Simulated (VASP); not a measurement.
# Ba2CuPdO6 (I4/m) in VASP: single point with PBE

Aim: the single point of Ba2CuPdO6 with PBE.

Program: VASP 6.6.1. These are calculated values, not measurements. Logs are shortened: lines on timing, memory, paths and dates and some standing lists are left out, and cuts for length are marked.

## Step 1: The cell of the first run

It takes space group I4/m (No. 87, tetragonal). The conventional cell has a = 5.314 Å, b = 5.314 Å, c = 8.216 Å, α = 90.00°, β = 90.00°, γ = 90.00°. Cu (site symmetry 4/m) has 6 O at 1.91 to 2.31 Å within 2.5 Å. O (site symmetry m) has 1 Pd at 1.85 Å and 1 Cu at 1.91 Å and 8 O at 2.58 to 2.99 Å and 4 Ba at 2.74 to 2.83 Å within 3.0 Å. Within 2.4 Å of O (site symmetry 4) lie 1 Pd at 1.80 Å and 1 Cu at 2.31 Å. Within 2.4 Å of Pd (site symmetry 4/m) lie 6 O at 1.80 to 1.85 Å. Within 3.5 Å of Ba (site symmetry -4) lie 12 O at 2.67 to 2.83 Å and 4 Cu at 3.36 Å and 4 Pd at 3.36 Å.

## Step 2: Single point, PBE

Contents of POSCAR:

```
Ba2CuPdO6
1.0
    0.0000000000      5.3142020000      0.0000000000
    5.3142020000      0.0000000000      0.0000000000
    2.6571010000      2.6571010000     -4.1078760000
Cu O Pd Ba
1 6 1 2
Direct
    0.0000000000      0.0000000000      0.0000000000
    0.2440000000      0.2630000000      0.0000000000
    0.2630000000      0.7560000000      0.0000000000
    0.7560000000      0.7370000000      0.0000000000
    0.7370000000      0.2440000000      0.0000000000
    0.2810000000      0.2810000000      0.4380000000
    0.7190000000      0.7190000000      0.5620000000
    0.5000000000      0.5000000000      0.0000000000
    0.7500000000      0.2500000000      0.5000000000
    0.2500000000      0.7500000000      0.5000000000
```

Contents of INCAR.step1:

```
PREC = Accurate
ENCUT = 520
EDIFF = 1E-7
ISMEAR = 0
SIGMA = 0.2964
LREAL = F
LASPH = T
NELM = 80
ALGO = Normal
ISIF = 2
LWAVE = F
LCHARG = T
LMAXMIX = 4
GGA = PE
NBANDS = 50
```

Contents of KPOINTS.step1:

```
regular mesh
0
Gamma
  6 6 6
```

Contents of INCAR.step2:

```
PREC = Accurate
ENCUT = 520
EDIFF = 1E-7
ISMEAR = -5
SIGMA = 0.2964
LREAL = F
LASPH = T
NELM = 80
ALGO = Normal
ISIF = 2
LWAVE = F
LCHARG = F
LMAXMIX = 4
GGA = PE
LORBIT = 11
NBANDS = 50
NEDOS = 2001
ICHARG = 11
```

Contents of KPOINTS.step2:

```
regular mesh
0
Gamma
  9 9 9
```

Potentials or basis: VASP PAW PBE potentials, release 64 (Cu, O, Pd, Ba_sv).

Started as:

```sh
> cat potpaw_PBE.64/Cu/POTCAR potpaw_PBE.64/O/POTCAR potpaw_PBE.64/Pd/POTCAR potpaw_PBE.64/Ba_sv/POTCAR > POTCAR
> cp INCAR.step1 INCAR
> cp KPOINTS.step1 KPOINTS
> mpirun -np 1 vasp_std > vasp.out
> cp INCAR.step2 INCAR
> cp KPOINTS.step2 KPOINTS
> mpirun -np 1 vasp_std > vasp.out
```

OUTCAR:

```text
PREC = Accurate
   ENCUT = 520
   EDIFF = 1E-7
   ISMEAR = -5
   LREAL = F
   LASPH = T
   NELM = 80
   ISIF = 2
   GGA = PE
   LORBIT = 11
   ICHARG = 11

 ion  position               nearest neighbor table
   1  0.000  0.000  0.000-   2 1.91   3 1.91   4 1.91   5 1.91   7 2.31   6 2.31   9 3.36   9 3.36
                            10 3.36  10 3.36   9 3.36  10 3.36   9 3.36  10 3.36
   2  0.244  0.263  0.000-   8 1.85   1 1.91   9 2.74  10 2.74   9 2.83  10 2.83
   3  0.263  0.756  0.000-   8 1.85   1 1.91  10 2.74   9 2.74  10 2.83   9 2.83
   4  0.756  0.737  0.000-   8 1.85   1 1.91   9 2.74  10 2.74   9 2.83  10 2.83
   5  0.737  0.244  0.000-   8 1.85   1 1.91  10 2.74   9 2.74  10 2.83   9 2.83
   6  0.281  0.281  0.438-   8 1.80   1 2.31   9 2.67  10 2.67  10 2.67   9 2.67
   7  0.719  0.719  0.562-   8 1.80   1 2.31  10 2.67   9 2.67  10 2.67   9 2.67
   8  0.500  0.500  0.000-   6 1.80   7 1.80   4 1.85   5 1.85   2 1.85   3 1.85  10 3.36   9 3.36
                             9 3.36  10 3.36   9 3.36  10 3.36  10 3.36   9 3.36
   9  0.750  0.250  0.500-   6 2.67   6 2.67   7 2.67   7 2.67   5 2.74   2 2.74   4 2.74   3 2.74
                             5 2.83   4 2.83   3 2.83   2 2.83   1 3.36   8 3.36   8 3.36   8 3.36
  10  0.250  0.750  0.500-   6 2.67   6 2.67   7 2.67   7 2.67   4 2.74   3 2.74   5 2.74   2 2.74
                             2 2.83   4 2.83   3 2.83   5 2.83   1 3.36   1 3.36   1 3.36   8 3.36

  LATTYP: Found a body centered tetragonal cell.
 ALAT       =     5.3142020000
 C/A-ratio  =     1.5459991924

  Lattice vectors:

 A1 = (  -2.6571010000,   2.6571010000,   4.1078760000)
 A2 = (   2.6571010000,  -2.6571010000,   4.1078760000)
 A3 = (   2.6571010000,   2.6571010000,  -4.1078760000)

Analysis of symmetry for initial positions (statically):
=====================================================================
 Subroutine PRICEL returns:
 Original cell was already a primitive cell.

 Routine SETGRP: Setting up the symmetry group for a
 body centered tetragonal supercell.

 Subroutine GETGRP returns: Found  8 space group operations
 (whereof  8 operations were pure point group operations)
 out of a pool of 16 trial point group operations.

The static configuration has the point symmetry C_4h.

Analysis of symmetry for dynamics (positions and initial velocities):
=====================================================================
 Subroutine PRICEL returns:
 Original cell was already a primitive cell.

 Routine SETGRP: Setting up the symmetry group for a
 body centered tetragonal supercell.

 Subroutine GETGRP returns: Found  8 space group operations
 (whereof  8 operations were pure point group operations)
 out of a pool of 16 trial point group operations.

The dynamic configuration has the point symmetry C_4h.

 Subroutine INISYM returns: Found  8 space group operations
 (whereof  8 operations are pure point group operations),
 and found     1 'primitive' translations

----------------------------------------------------------------------------------------

                                     Primitive cell

  volume of cell :     116.0095

  direct lattice vectors                    reciprocal lattice vectors
     0.000000000  5.314202000  0.000000000     0.000000000  0.188175007  0.121717403
     5.314202000  0.000000000  0.000000000     0.188175007  0.000000000  0.121717403
     2.657101000  2.657101000 -4.107876000     0.000000000  0.000000000 -0.243434807

  length of vectors
     5.314202000  5.314202000  5.567316829     0.224109258  0.224109258  0.243434807

  position of ions in fractional coordinates (direct lattice)
     0.000000000  0.000000000  0.000000000
     0.244000000  0.263000000  0.000000000
     0.263000000  0.756000000  0.000000000
     0.756000000  0.737000000  0.000000000
     0.737000000  0.244000000  0.000000000
     0.281000000  0.281000000  0.438000000
     0.719000000  0.719000000  0.562000000
     0.500000000  0.500000000  0.000000000
     0.750000000  0.250000000  0.500000000
     0.250000000  0.750000000  0.500000000

  ion indices of the primitive-cell ions
   primitive index   ion index
                 1           1
                 2           2
                 3           3
                 4           4
                 5           5
                 6           6
                 7           7
[... 29 lines left out ...]

 Found    105 irreducible k-points:

 Following reciprocal coordinates:
            Coordinates               Weight
  0.000000  0.000000  0.000000      1.000000
  0.111111  0.000000  0.000000      8.000000
  0.222222  0.000000  0.000000      8.000000
  0.333333  0.000000  0.000000      8.000000
  0.444444  0.000000  0.000000      8.000000
  0.111111  0.111111  0.000000      8.000000
[... 16 lines left out ...]
  0.444444  0.222222  0.000000      8.000000
 -0.222222 -0.444444 -0.000000      8.000000
 [... further k-points ...]
   k-points           NKPTS =    105   k-points in BZ     NKDIM =    105   number of bands    NBANDS=     50
   number of dos      NEDOS =   2001   number of ions     NIONS =     10
   total plane-waves  NPLWV =  67200
   dimension x,y,z NGX =    40 NGY =   40 NGZ =   42
   dimension x,y,z NGXF=    80 NGYF=   80 NGZF=   84
   ions per type =               1   6   1   2
   NGX,Y,Z   is equivalent  to a cutoff of  12.51, 12.51, 12.54 a.u.
   NGXF,Y,Z  is equivalent  to a cutoff of  25.03, 25.03, 25.08 a.u.
 SYSTEM =  unknown system
   PREC   = accura    normal or accurate (medium, high low for compatibility)
   ISTART =      0    job   : 0-new  1-cont  2-samecut
   ICHARG =     11    charge: 1-file 2-atom 10-const
   ISPIN  =      1    spin polarized calculation?
   LNONCOLLINEAR =      F non collinear calculations
   LSORBIT =      F    spin-orbit coupling
   LASPH  =      T    aspherical Exc in radial PAW
   ENCUT  =  520.0 eV  38.22 Ry    6.18 a.u.   9.88  9.88 10.35*2*pi/ulx,y,z
   NELM   =     80;   NELMIN=  2; NELMDL=  0     # of ELM steps
   EDIFF  = 0.1E-06   stopping-criterion for ELM
   LREAL  =      F    real-space projection
   EDIFFG = 0.1E-05   stopping-criterion for IOM
   NSW    =      0    number of steps for IOM
   IBRION =     -1    ionic relax: 0-MD 1-quasi-New 2-CG
   NFREE  =      0    steps in history (QN), initial steepest desc. (CG)
   ISIF   =      2    stress and relaxation
   ISYM   =      2    0-nonsym 1-usesym 2-fastsym
   POTIM  = 0.5000    time-step for ionic-motion
   TEBEG  =    0.0;   TEEND  =   0.0 temperature during run
   PSTRESS=    0.0 pullay stress
   NELECT =      77.0000    total number of electrons
   NUPDOWN=      -1.0000    fix difference up-down
   EMIN   =  10.00;   EMAX   =-10.00  energy-range for DOS
   EFERMI =   0.00;   METHOD = LEGACY
   ISMEAR =    -5;   SIGMA  =   0.30  broadening in eV -4-tet -1-fermi 0-gaus
   EFERMI_NEDOS =   21; number of points for ismear=-14 and -15
   IALGO  =     38    algorithm
   IMIX   =      4    mixing-type and parameters
     AMIX     =   0.40;   BMIX     =  1.00
     AMIX_MAG =   1.60;   BMIX_MAG =  1.00
  volume/ion in A,a.u.               =      11.60        78.29
  Fermi-wavevector in a.u.,A,eV,Ry     =   1.428041  2.698606 27.746365  2.039300
  Thomas-Fermi vector in A             =   2.548145
   LORBIT       =     11    0 simple, 1 ext, 2 COOP (PROOUT), +10 PAW based schemes
   GGA     = PE    functional components
   LHFCALC =     F    Hartree Fock is set to
   AEXX    =    0.0000 exact exchange contribution
   IVDW    =     0    specifies the selected vdW correction
   LEPSILON=     F    determine dielectric tensor
   LRPA    =     F    only Hartree local field effects (RPA)
 non-spin polarized calculation
 Fermi weights with tetrahedron method with Bloechl corrections
  energy-cutoff  :      520.00
  volume of cell :      116.01
 maximum number of plane-waves:      3142

 number of electron      76.9999996 magnetization

 Free energy of the ion-electron system (eV)
  ---------------------------------------------------
  ext. energy  EPLUGINS =         0.00000000
  ---------------------------------------------------
  free energy    TOTEN  =       -52.69798370 eV

  energy without entropy =      -52.69798370  energy(sigma->0) =      -52.69798370

 E-fermi :   4.7319     XC(G=0): -11.8348

 val. band max:        4.7486450728   @ k =   0.4444   0.3333  -0.1111
 cond. band min:       4.7172452292   @ k =  -0.2222  -0.3333   0.2222
 fundamental gap:     -0.0313998436
 Fermi energy:         4.7318959300

 k-point     1 :       0.0000    0.0000    0.0000
  band No.  band energies     occupation
      1     -20.3221      2.00000
      2     -19.8522      2.00000
      3     -13.5744      2.00000
      4     -12.8813      2.00000
      5     -12.7300      2.00000
      6     -12.4927      2.00000
[... 1261 lines left out ...]
     49      13.8559      0.00000
     50      14.1035      0.00000

 [... further k-points ...]

------------------------ aborting loop because EDIFF is reached ----------------------------------------

  FORCE on cell =-STRESS in cart. coord.  units (eV):
  Direction    XX          YY          ZZ          XY          YZ          ZX
  --------------------------------------------------------------------------------------
  -------------------------------------------------------------------------------------
  Total       26.9786755     26.9786755     27.8294085     -0.0000002      0.0000000      0.0000000
  in kB      372.5956359    372.5956359    384.3448941     -0.0000024      0.0000000      0.0000000
  external PRESSURE =     376.5120553 kB  Pullay stress =       0.0000000 kB

 VOLUME and BASIS-vectors are now :
 -----------------------------------------------------------------------------
  energy-cutoff  :      520.00
  volume of cell :      116.01
      direct lattice vectors                 reciprocal lattice vectors
     0.000000000  5.314202000  0.000000000     0.000000000  0.188175007  0.121717403
     5.314202000  0.000000000  0.000000000     0.188175007  0.000000000  0.121717403
     2.657101000  2.657101000 -4.107876000     0.000000000  0.000000000 -0.243434807

 POSITION                                       TOTAL-FORCE (eV/Angst)
 -----------------------------------------------------------------------------------
      0.00000      0.00000      0.00000        -0.000000     -0.000000      0.000000
      1.39764      1.29667      0.00000        -1.910689     -2.056458      0.000000
      4.01754      1.39764      0.00000         2.056458     -1.910689      0.000000
      3.91657      4.01754      0.00000         1.910689      2.056458     -0.000000
      1.29667      3.91657      0.00000        -2.056458      1.910689      0.000000
      2.65710      2.65710     -1.79925         0.000000      0.000000     -4.037264
      5.31420      5.31420     -2.30863        -0.000000     -0.000000      4.037264
      2.65710      2.65710      0.00000        -0.000000     -0.000000      0.000000
      2.65710      5.31420     -2.05394        -0.000000      0.000000      0.000000
      5.31420      2.65710     -2.05394        -0.000000     -0.000000      0.000000
 -----------------------------------------------------------------------------------
    total drift:                               -0.000000     -0.000000      0.000000

  FREE ENERGIE OF THE ION-ELECTRON SYSTEM (eV)
  ---------------------------------------------------
  free  energy   TOTEN  =       -52.6979837026 eV

  energy  without entropy=      -52.6979837026  energy(sigma->0) =      -52.69798370

 total charge

# of ion       s       p       d       tot
------------------------------------------
    1        0.360   0.447   9.120   9.928
    2        1.572   3.464   0.000   5.035
    3        1.572   3.464   0.000   5.035
    4        1.572   3.464   0.000   5.035
    5        1.572   3.464   0.000   5.035
    6        1.581   3.440   0.000   5.021
    7        1.581   3.440   0.000   5.021
    8        0.706   1.407   8.410  10.522
    9        2.018   5.637   0.405   8.059
   10        2.018   5.637   0.405   8.059
--------------------------------------------------
tot         14.551  33.862  18.339  66.752
```

It took 17 min on 1 thread of Intel Xeon (Emerald Rapids), shared host; peak memory 0.64 GiB.

What came out:

```
Valence electrons inside the program's atomic spheres : Cu 9.93; O 5.04, 5.02 (each value once); Pd 10.52; Ba 8.06
```

Levels at points of the mesh, in eV from the Fermi level:
| k point | band 34 | band 35 | band 36 | band 37 | band 38 | band 39 | band 40 | band 41 | band 42 | band 43 |
| --- | --- | --- | --- | --- | --- | --- | --- | --- | --- | --- |
| (0.00, 0.00, 0.00) | -0.81 | -0.47 | -0.47 | -0.28 | 0.12 | 0.45 | 0.45 | 4.34 | 4.37 | 4.50 |

Caveat: so wide a smearing shifts energies and pressures; spin-orbit coupling is left out, which moves the levels of the heavy elements; an odd number of electrons without spin polarisation forces a metal; a magnetic or distorted state may lie lower; semilocal functionals often make such compounds metallic where correlation or magnetic order opens a gap, which also shifts bond lengths.
